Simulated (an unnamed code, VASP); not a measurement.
## Two plane-wave programs on YPt3

POSCAR

```
YPt3
1.0
    4.0761012994      0.0000000000      0.0000000000
    0.0000000000      4.0761012994      0.0000000000
    0.0000000000      0.0000000000      4.0761012994
Y Pt
1 3
Direct
    0.0000000000      0.0000000000      0.0000000000
    0.0000000000      0.5000000000      0.5000000000
    0.5000000000      0.5000000000      0.0000000000
    0.5000000000      0.0000000000      0.5000000000
```

Contents of INCAR.step1:

```
PREC = Accurate
ENCUT = 550
ISMEAR = 0
SIGMA = 0.05
LREAL = False
LASPH = True
NELM = 120
NBANDS = 28
GGA = PE
ALGO = Normal
EDIFF = 1E-5
LWAVE = True
LCHARG = False
GGA_COMPAT = False
```

Contents of INCAR.step2:

```
PREC = Accurate
ENCUT = 550
EDIFF = 1E-6
ISMEAR = 0
SIGMA = 0.05
LREAL = False
LASPH = True
NELM = 120
ALGO = Normal
ISIF = 2
LWAVE = False
LCHARG = False
METAGGA = R2SCAN
LMIXTAU = True
NBANDS = 28
ISTART = 1
GGA_COMPAT = False
```

KPOINTS

```
Automatic mesh
0
Gamma
  8 8 8
```

Input for the unnamed code:

```yaml
crystal:
  lattice:
    - [4.0761012994, 0.0, 0.0]
    - [0.0, 4.0761012994, 0.0]
    - [0.0, 0.0, 4.0761012994]
  atoms:
    - { symbol: "Y", position: [0.0, 0.0, 0.0] }
    - { symbol: Pt, position: [0.0, 0.5, 0.5] }
    - { symbol: Pt, position: [0.5, 0.5, 0.0] }
    - { symbol: Pt, position: [0.5, 0.0, 0.5] }
basis:
  ecutwfc: 500
  ecutrho_ratio: 4
kpoints:
  mp_grid: { grid: [8, 8, 8] }
hamiltonian:
  xc: r2scan
scf:
  occupations: { method: gaussian, width: 0.05 }
output:
  forces: true
  stress: true
  eigenvalues: true
```

Alike in both runs: task single point; functional r2SCAN; k mesh 8 × 8 × 8; occupations gaussian, width 0.05 eV; no spin polarisation.

|  | VASP | unnamed code |
| --- | --- | --- |
| version | VASP 6.6.1 | unnamed code |
| potentials or method | VASP PAW PBE potentials, release 64 (Y_sv, Pt) | scalar-relativistic, plane waves, PAW |
| plane-wave cutoff (eV) | 550 | 500 |
| valence electrons in the cell | 41 | 65 |

```csv
,VASP,unnamed code,unnamed code less VASP
gap on the k mesh at the Fermi level (eV),none,none,-
pressure (GPa),3.4,3.0,-0.41
```

VASP's potentials were made for PBE, not for r2SCAN. A gap of «none» marks a metal or a gap that the smearing closes. VASP's potentials hold 41 valence electrons a cell and the unnamed code's 65, so a difference there can come from the potentials and not from the codes.

Neither program's run includes spin-orbit coupling.

How long it took:

|  | unnamed code | VASP |
| --- | --- | --- |
| wall time | 4.1 s | not given |
| run on | 4 threads | 1 core |
| processor | Arm Neoverse V1 | AMD EPYC 7R13 (Zen 3) |
| launch command | `dft run input.yaml --threads 4 --pin off --max-ram 9216MiB --backend cpu --events-out ev --progress --plain --runs-dir out` | `mpirun -np 1 vasp_std > vasp.out` |

Each time is that of a single run on a host shared with other jobs, which can slow it. A run may also have computed things that aren't shown. The unnamed code was a development build. These times show the scale of the cost.
